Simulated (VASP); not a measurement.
Set up this calculation in VASP 6.6.1, as the native input.

```yaml
Task: single point
Functional: PBE
Potentials_or_basis: VASP PAW PBE potentials, release 64 (Hf_pv, O, Sr_sv)
Cutoff: 520 eV
k_mesh: 1 × 1 × 1
Occupations: fermi-dirac, width 0.01 eV
Spin: no spin polarisation
Dipole_correction: no
Further_INCAR_settings: LREAL = Auto; ALGO = Normal; EDIFF = 1e-06; NBANDS = 406
```

The structure of SrHf31O64 (a cell with a defect) lies in POSCAR:

```
SrHf31O64
1.0
   10.3232443400      0.0000000000     -0.0100672100
    0.0000000000     10.4249879500      0.0000000000
   -1.7858212400      0.0000000000     10.5551946600
Hf O Sr
31 64 1
Direct
    0.1355267864      0.2290661968      0.3551237371
    0.3586575903      0.4790410214      0.3935470175
    0.3624903650      0.2722689788      0.1469116549
    0.1379731904      0.0221465336      0.1060219330
    0.1407510606      0.2297933488      0.8563998935
    0.3627501988      0.4796201222      0.8956554975
    0.3584488609      0.2673789269      0.6466286631
    0.1365794693      0.0188328824      0.6047125641
    0.1375714414      0.7296618194      0.3546919450
    0.3609674564      0.9805221791      0.3967706475
    0.3608945781      0.7723562797      0.1469125184
    0.1393312800      0.5231163624      0.1041786783
    0.1390112933      0.7298669393      0.8543053265
    0.3606998305      0.9809517569      0.8988222502
    0.3602181673      0.7730448603      0.6484979360
    0.1400092656      0.5204402922      0.6038264369
    0.6411412327      0.2279538453      0.3546997390
    0.8615209240      0.4811189547      0.3966686884
    0.8611442928      0.2733779561      0.1463035831
    0.6395840349      0.0218291621      0.1043495550
    0.6422564003      0.2301737891      0.8554382874
    0.8633380975      0.4800570079      0.8965829963
    0.8654579085      0.2696271331      0.6469240908
    0.6398712682      0.0202160431      0.6061261291
    0.6396279705      0.7283208496      0.3538656171
    0.8597709295      0.9775935054      0.3978387670
    0.8609434433      0.7711287494      0.1461238700
    0.6400672723      0.5216763099      0.1040024126
    0.6389955209      0.7318265843      0.8538311011
    0.8631009655      0.9782056101      0.8958097564
    0.8597931645      0.7667489883      0.6456171033
    0.2086211374      0.3707537496      0.4864217475
    0.2753252023      0.1233572991      0.2628316809
    0.2755222964      0.1296560657      0.0143245429
    0.2255525559      0.3795307617      0.2387896618
    0.0321345772      0.1641731167      0.1743398252
    0.4675675085      0.4150779431      0.0763087544
    0.4693891616      0.3370626941      0.3248731190
    0.0307463937      0.0861417448      0.4252259232
    0.2272399180      0.3723009184      0.9903927598
    0.2751794819      0.1200017186      0.7639489856
    0.2731951624      0.1278384064      0.5120663542
    0.2268436078      0.3786141919      0.7406906187
    0.0353890324      0.1631753669      0.6759197253
    0.4433889414      0.4046067190      0.5648966406
    0.4699767228      0.3379507236      0.8257398081
    0.0336090681      0.0877913610      0.9257163773
    0.2225995995      0.8727517870      0.4885912411
    0.2714591203      0.6245365909      0.2583526680
    0.2776516171      0.6295100313      0.0113431648
    0.2236074010      0.8807099213      0.2401427797
    0.0316019725      0.6644728086      0.1735515094
    0.4665504340      0.9173056041      0.0799746089
    0.4667541992      0.8393437681      0.3264017209
    0.0357072667      0.5854445285      0.4231159853
    0.2247075049      0.8721006999      0.9913131389
    0.2764552261      0.6219018379      0.7617831328
    0.2760967503      0.6301105992      0.5108763695
    0.2224664154      0.8797146189      0.7409191334
    0.0351093063      0.6650603559      0.6746612717
    0.4629904586      0.9198887207      0.5783260058
    0.4648988832      0.8401826426      0.8329103709
    0.0364547455      0.5869557130      0.9256265640
    0.7393810329      0.3582465970      0.4834899612
    0.7759247374      0.1214080968      0.2617207990
    0.7761587274      0.1303653688      0.0116219618
    0.7237140982      0.3792847240      0.2380713514
    0.5335606339      0.1646156248      0.1731297631
    0.9688352610      0.4136248665      0.0757001567
    0.9662070023      0.3373632630      0.3237615086
    0.5324782188      0.0879927269      0.4249466724
    0.7246399449      0.3736996070      0.9927623563
    0.7772065622      0.1171560999      0.7618655650
    0.7765963684      0.1227285220      0.5138930937
    0.7415826698      0.3639672494      0.7551988032
    0.5347421591      0.1653527446      0.6754874407
    0.9679354050      0.4172546901      0.5788355635
    0.9780765502      0.3417493532      0.8260094451
    0.5329568463      0.0868456636      0.9256499269
    0.7197675820      0.8729554847      0.4902127076
    0.7742524414      0.6207066324      0.2571976908
    0.7757350921      0.6292423624      0.0132036291
    0.7244067991      0.8793878733      0.2395127040
    0.5339156704      0.6693873494      0.1679490838
    0.9675251025      0.9141987313      0.0768745852
    0.9658762346      0.8358876608      0.3262785446
    0.5223452669      0.5901164643      0.4037376673
    0.7252802899      0.8738157646      0.9900489100
    0.7876164642      0.6302914713      0.7733347200
    0.7872758972      0.6380761370      0.4993778305
    0.7253048266      0.8790849045      0.7402424428
    0.5311822512      0.6845114052      0.6792969464
    0.9658354493      0.9122363563      0.5761067673
    0.9702808580      0.8391224869      0.8265246050
    0.5343901469      0.5855858808      0.9218280922
    0.6378910182      0.5131591241      0.6073445502
```

One way to write it, as run:

INCAR

```
SYSTEM = SrHf31O64
ALGO = Normal
EDIFF = 1E-6
ENCUT = 520
GGA = PE
GGA_COMPAT = .False.
ISIF = 2
ISMEAR = -1
LASPH = .True.
LCHARG = .False.
LREAL = Auto
LWAVE = .False.
NBANDS = 406
NELM = 120
PREC = Accurate
SIGMA = 0.01
```

KPOINTS

```
k-points
0
Gamma
  1 1 1
  0 0 0
```

Potentials or basis: VASP PAW PBE potentials, release 64 (Hf_pv, O, Sr_sv).

Command:

```bash
$ cat potpaw_PBE.64/Hf_pv/POTCAR potpaw_PBE.64/O/POTCAR potpaw_PBE.64/Sr_sv/POTCAR > POTCAR
$ mpirun -np 1 vasp_gam > vasp.out
```

Results of the run:

The pressure is -0.5 GPa and the largest force is 0.239 eV/Å.

Caveat: the k points lie up to 0.62 Å⁻¹ apart.

Wall time 23 min on 1 thread of Intel Xeon 8259CL, with other jobs on the host, peak memory 1.1 GiB.
